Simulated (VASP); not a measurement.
# Al in VASP: single point with PBE

Aim: the single point of Al with PBE.

Program: VASP 6.6.1. These are calculated values, not measurements. Logs are shortened: lines on timing, memory, paths and dates and some standing lists are left out, and cuts for length are marked.

## 1. The cell of the first run

The cell holds a slab with vacuum, 4 atoms: a = 3.003 Å, b = 3.003 Å, c = 28.127 Å, α = 90.00°, β = 90.00°, γ = 120.00°.

## 2. Single point, PBE

The input, INCAR:

```
SYSTEM = Al
ALGO     = Normal         ! electronic algorithm
DIPOL    = 0.5 0.5 0.667
EDIFF    = 1E-6           ! SCF threshold, eV
ENCUT    = 400            ! plane-wave cutoff, eV
GGA      = PE             ! functional
GGA_COMPAT= .FALSE.      
IDIPOL   = 3            
ISIF     = 2              ! what is computed and relaxed
ISMEAR   = 1              ! smearing method
LASPH    = .TRUE.         ! aspherical terms in the spheres
LCHARG   = .FALSE.        ! write CHGCAR
LDIPOL   = .TRUE.       
LREAL    = .FALSE.        ! projectors in reciprocal space
LWAVE    = .FALSE.        ! write WAVECAR
NBANDS   = 14             ! bands
NELM     = 120            ! most SCF steps
NELMDL   = -8           
PREC     = Accurate       ! precision mode
SIGMA    = 0.1            ! smearing width, eV
```

The input, KPOINTS:

```
k-points
0
G
  15 15 1
  0 0 0
```

The input, POSCAR:

```
Al
1.0
    3.0028735933      0.0000000291      0.0000000000
   -1.5014368219      2.6005648016      0.0000000000
    0.0000000000      0.0000000000     28.1269675229
Al
4
Direct
    0.6666666667      0.3333333333      0.5494066603
    0.3333333333      0.6666666667      0.6283642507
    0.0000000000      0.0000000000      0.7056442245
    0.6666666667      0.3333333333      0.7847772545
```

Potentials or basis: VASP PAW PBE potentials, release 64 (Al).

Command:

```bash
> cat potpaw_PBE.64/Al/POTCAR > POTCAR
> mpirun -np 1 vasp_std > vasp.out
```

OUTCAR:

```text
SYSTEM = Al
   EDIFF = 1E-6
   ENCUT = 400
   GGA = PE
   ISIF = 2
   ISMEAR = 1
   LASPH = .TRUE.
   LREAL = .FALSE.
   NELM = 120
   NELMDL = -8
   PREC = Accurate

 ion  position               nearest neighbor table
   1  0.667  0.333  0.549-   2 2.82   2 2.82   2 2.82
   2  0.333  0.667  0.628-   3 2.78   3 2.78   3 2.78   1 2.82   1 2.82   1 2.82
   3  0.000  0.000  0.706-   2 2.78   2 2.78   2 2.78   4 2.82   4 2.82   4 2.82
   4  0.667  0.333  0.785-   3 2.82   3 2.82   3 2.82

  LATTYP: Found a hexagonal cell.
 ALAT       =     3.0028735933
 C/A-ratio  =     9.3666838277

  Lattice vectors:

 A1 = (   3.0028735933,   0.0000000291,   0.0000000000)
 A2 = (  -1.5014368219,   2.6005648016,   0.0000000000)
 A3 = (   0.0000000000,   0.0000000000,  28.1269675229)

Analysis of symmetry for initial positions (statically):
=====================================================================
 Subroutine PRICEL returns:
 Original cell was already a primitive cell.

 Routine SETGRP: Setting up the symmetry group for a
 hexagonal supercell.

 Subroutine GETGRP returns: Found  6 space group operations
 (whereof  6 operations were pure point group operations)
 out of a pool of 24 trial point group operations.

The static configuration has the point symmetry C_3v.

Analysis of symmetry for dynamics (positions and initial velocities):
=====================================================================
 Subroutine PRICEL returns:
 Original cell was already a primitive cell.

 Routine SETGRP: Setting up the symmetry group for a
 hexagonal supercell.

 Subroutine GETGRP returns: Found  6 space group operations
 (whereof  6 operations were pure point group operations)
 out of a pool of 24 trial point group operations.

The dynamic configuration has the point symmetry C_3v.

 Subroutine INISYM returns: Found  6 space group operations
 (whereof  6 operations are pure point group operations),
 and found     1 'primitive' translations

----------------------------------------------------------------------------------------

                                     Primitive cell

  volume of cell :     219.6482

  direct lattice vectors                    reciprocal lattice vectors
     3.002873593  0.000000029  0.000000000     0.333014349  0.192265928  0.000000000
    -1.501436822  2.600564802  0.000000000    -0.000000004  0.384531850  0.000000000
     0.000000000  0.000000000 28.126967523     0.000000000  0.000000000  0.035553068

  length of vectors
     3.002873593  3.002873593 28.126967523     0.384531850  0.384531850  0.035553068

  position of ions in fractional coordinates (direct lattice)
     0.666666667  0.333333333  0.549406660
     0.333333333  0.666666667  0.628364251
     0.000000000  0.000000000  0.705644224
     0.666666667  0.333333333  0.784777254

  ion indices of the primitive-cell ions
   primitive index   ion index
                 1           1
                 2           2
                 3           3
                 4           4

----------------------------------------------------------------------------------------

 KPOINTS: k-points

Automatic generation of k-mesh.
 Grid dimensions read from file:
 generate k-points for:   15   15    1

 Generating k-lattice:

  Cartesian coordinates                     Fractional coordinates (reciprocal lattice)
     0.022200957  0.012817729  0.000000000     0.066666667  0.000000000  0.000000000
    -0.000000000  0.025635457  0.000000000     0.000000000  0.066666667  0.000000000
     0.000000000  0.000000000  0.035553068     0.000000000  0.000000000  1.000000000

  Length of vectors
     0.025635457  0.025635457  0.035553068

  Shift w.r.t. Gamma in fractional coordinates (k-lattice)
     0.000000000  0.000000000  0.000000000

 Subroutine IBZKPT returns following result:
 ===========================================

 Found     27 irreducible k-points:

 Following reciprocal coordinates:
            Coordinates               Weight
  0.000000  0.000000  0.000000      1.000000
  0.066667  0.000000  0.000000      6.000000
  0.133333  0.000000  0.000000      6.000000
  0.200000  0.000000  0.000000      6.000000
  0.266667  0.000000  0.000000      6.000000
  0.333333  0.000000  0.000000      6.000000
[... 16 lines left out ...]
  0.333333  0.200000  0.000000     12.000000
  0.400000  0.200000  0.000000      6.000000
 [... further k-points ...]
   k-points           NKPTS =     27   k-points in BZ     NKDIM =     27   number of bands    NBANDS=     14
   number of dos      NEDOS =    301   number of ions     NIONS =      4
   total plane-waves  NPLWV =  76800
   dimension x,y,z NGX =    20 NGY =   20 NGZ =  192
   dimension x,y,z NGXF=    40 NGYF=   40 NGZF=  384
   ions per type =               4
   NGX,Y,Z   is equivalent  to a cutoff of  11.07, 11.07, 11.35 a.u.
   NGXF,Y,Z  is equivalent  to a cutoff of  22.14, 22.14, 22.70 a.u.
 SYSTEM =  Al
   PREC   = accura    normal or accurate (medium, high low for compatibility)
   ISTART =      0    job   : 0-new  1-cont  2-samecut
   ICHARG =      2    charge: 1-file 2-atom 10-const
   ISPIN  =      1    spin polarized calculation?
   LNONCOLLINEAR =      F non collinear calculations
   LSORBIT =      F    spin-orbit coupling
   LASPH  =      T    aspherical Exc in radial PAW
   ENCUT  =  400.0 eV  29.40 Ry    5.42 a.u.   4.90  4.90 45.87*2*pi/ulx,y,z
   NELM   =    120;   NELMIN=  2; NELMDL= -8     # of ELM steps
   EDIFF  = 0.1E-05   stopping-criterion for ELM
   LREAL  =      F    real-space projection
   EDIFFG = 0.1E-04   stopping-criterion for IOM
   NSW    =      0    number of steps for IOM
   IBRION =     -1    ionic relax: 0-MD 1-quasi-New 2-CG
   NFREE  =      0    steps in history (QN), initial steepest desc. (CG)
   ISIF   =      2    stress and relaxation
   ISYM   =      2    0-nonsym 1-usesym 2-fastsym
   POTIM  = 0.5000    time-step for ionic-motion
   TEBEG  =    0.0;   TEEND  =   0.0 temperature during run
   PSTRESS=    0.0 pullay stress
   NELECT =      12.0000    total number of electrons
   NUPDOWN=      -1.0000    fix difference up-down
   EMIN   =  10.00;   EMAX   =-10.00  energy-range for DOS
   EFERMI =   0.00;   METHOD = LEGACY
   ISMEAR =     1;   SIGMA  =   0.10  broadening in eV -4-tet -1-fermi 0-gaus
   EFERMI_NEDOS =   21; number of points for ismear=-14 and -15
   IALGO  =     38    algorithm
   IMIX   =      4    mixing-type and parameters
     AMIX     =   0.40;   BMIX     =  1.00
     AMIX_MAG =   1.60;   BMIX_MAG =  1.00
  volume/ion in A,a.u.               =      54.91       370.56
  Fermi-wavevector in a.u.,A,eV,Ry     =   0.621192  1.173883  5.250214  0.385880
  Thomas-Fermi vector in A             =   1.680610
   LORBIT       =      0    0 simple, 1 ext, 2 COOP (PROOUT), +10 PAW based schemes
   GGA     = PE    functional components
   LHFCALC =     F    Hartree Fock is set to
   AEXX    =    0.0000 exact exchange contribution
   IVDW    =     0    specifies the selected vdW correction
   LEPSILON=     F    determine dielectric tensor
   LRPA    =     F    only Hartree local field effects (RPA)
 non-spin polarized calculation
 Methfessel and Paxton  Order N= 1 SIGMA  =   0.10
  energy-cutoff  :      400.00
  volume of cell :      219.65
 maximum number of plane-waves:      4053
 NGX is ok and might be reduce to    20

 dipolmoment           0.000000      0.000000      0.000021 electrons x Angstroem

 number of electron      12.0000000 magnetization

 dipolmoment           0.000000      0.000000     -0.000101 electrons x Angstroem

 Free energy of the ion-electron system (eV)
  ---------------------------------------------------
  ext. energy  EPLUGINS =         0.00000000
  ---------------------------------------------------
  free energy    TOTEN  =       -14.00508689 eV

  energy without entropy =      -14.00258012  energy(sigma->0) =      -14.00425130

 E-fermi :  -0.4509     XC(G=0):  -3.8234

 val. band max:       -0.4566150470   @ k =   0.3333   0.2000   0.0000
 cond. band min:      -0.3933586271   @ k =   0.2667   0.2000   0.0000
 fundamental gap:      0.0632564199
 Fermi energy:        -0.4509159631

 k-point     1 :       0.0000    0.0000    0.0000
  band No.  band energies     occupation
      1     -10.8474      2.00000
      2      -9.6229      2.00000
      3      -7.8622      2.00000
      4      -5.3443      2.00000
      5      -3.0406      2.00000
      6       0.1103     -0.00000
      7       2.4233      0.00000
      8       3.4689      0.00000
      9       3.7150      0.00000
     10       4.5040      0.00000
     11       4.6086      0.00000
     12       6.0727      0.00000
     13       6.1914      0.00000
     14       8.1780      0.00000

 k-point     2 :       0.0667    0.0000    0.0000
  band No.  band energies     occupation
      1     -10.7505      2.00000
      2      -9.5265      2.00000
      3      -7.7667      2.00000
      4      -5.2488      2.00000
      5      -2.9501      2.00000
      6       0.2004     -0.00000
      7       2.5140      0.00000
      8       3.5643      0.00000
      9       3.8124      0.00000
     10       4.5951      0.00000
     11       4.7034      0.00000
     12       6.1532      0.00000
     13       6.2684      0.00000
     14       7.0792      0.00000
[... 343 lines left out ...]
      1      -6.1692      2.00000
      2      -4.9796      2.00000
      3      -3.4159      2.00000
      4      -3.2664      2.00000
      5      -2.1713      2.00000
      6      -0.8852      2.00000
      7      -0.5469      2.04080
      8      -0.4566      1.09629
      9       0.6461     -0.00000
     10       1.4577     -0.00000
     11       2.0411      0.00000
     12       2.4457      0.00000
     13       4.2021      0.00000
     14       4.5215      0.00000

 k-point    24 :       0.4000    0.2000    0.0000
  band No.  band energies     occupation
      1      -4.8696      2.00000
      2      -4.8548      2.00000
      3      -3.7546      2.00000
      4      -3.6266      2.00000
      5      -2.1475      2.00000
      6      -1.7244      2.00000
      7      -0.7578      2.00013
      8       0.1209     -0.00000
      9       0.7826     -0.00000
     10       0.8329     -0.00000
     11       2.1391      0.00000
     12       2.6021      0.00000
     13       3.0804      0.00000
     14       4.6163      0.00000

 [... further k-points ...]

------------------------ aborting loop because EDIFF is reached ----------------------------------------

 vacuum level on the upper side and lower side of the slab       (xc-potential included)        -0.176        -0.173

  FORCE on cell =-STRESS in cart. coord.  units (eV):
  Direction    XX          YY          ZZ          XY          YZ          ZX
  --------------------------------------------------------------------------------------
  -------------------------------------------------------------------------------------
  Total       -3.1055653     -3.1055653      0.8568709      0.0000000     -0.0000000      0.0000000
  in kB      -22.6528890    -22.6528890      6.2502633      0.0000000     -0.0000000      0.0000000
  external PRESSURE =     -13.0185049 kB  Pullay stress =       0.0000000 kB

 VOLUME and BASIS-vectors are now :
 -----------------------------------------------------------------------------
  energy-cutoff  :      400.00
  volume of cell :      219.65
      direct lattice vectors                 reciprocal lattice vectors
     3.002873593  0.000000029  0.000000000     0.333014349  0.192265928  0.000000000
    -1.501436822  2.600564802  0.000000000    -0.000000004  0.384531850  0.000000000
     0.000000000  0.000000000 28.126967523     0.000000000  0.000000000  0.035553068

 POSITION                                       TOTAL-FORCE (eV/Angst)
 -----------------------------------------------------------------------------------
      1.50144      0.86685     15.45314         0.000000     -0.000000     -0.105496
     -0.00000      1.73371     17.67398        -0.000000     -0.000000     -0.093001
      0.00000      0.00000     19.84763        -0.000000      0.000000      0.109062
      1.50144      0.86685     22.07340         0.000000      0.000000      0.089436
 -----------------------------------------------------------------------------------
    total drift:                               -0.000000      0.000000     -0.000011

  FREE ENERGIE OF THE ION-ELECTRON SYSTEM (eV)
  ---------------------------------------------------
  free  energy   TOTEN  =       -14.0050868881 eV

  energy  without entropy=      -14.0025801207  energy(sigma->0) =      -14.00425130

 vacuum level on the upper side and lower side of the slab         3.569         3.572
```

Run time: 84 s. Hardware: 1 thread of Intel Xeon (Emerald Rapids), shared host; peak memory 0.27 GiB.

Results:

```yaml
Free_energy: -14.0051 eV
Largest_force: 0.109 eV/Å
Band_gap_on_the_k_mesh: zero (bands 6 and 7 overlap by 2.23 eV)
```

Forces on the atoms (eV/Å):
```
Al   0.000  0.000 -0.105
Al   0.000  0.000 -0.093
Al   0.000  0.000  0.109
Al   0.000  0.000  0.089
```

The gap in the log of VASP goes by the Fermi energy; the results here count the filled bands.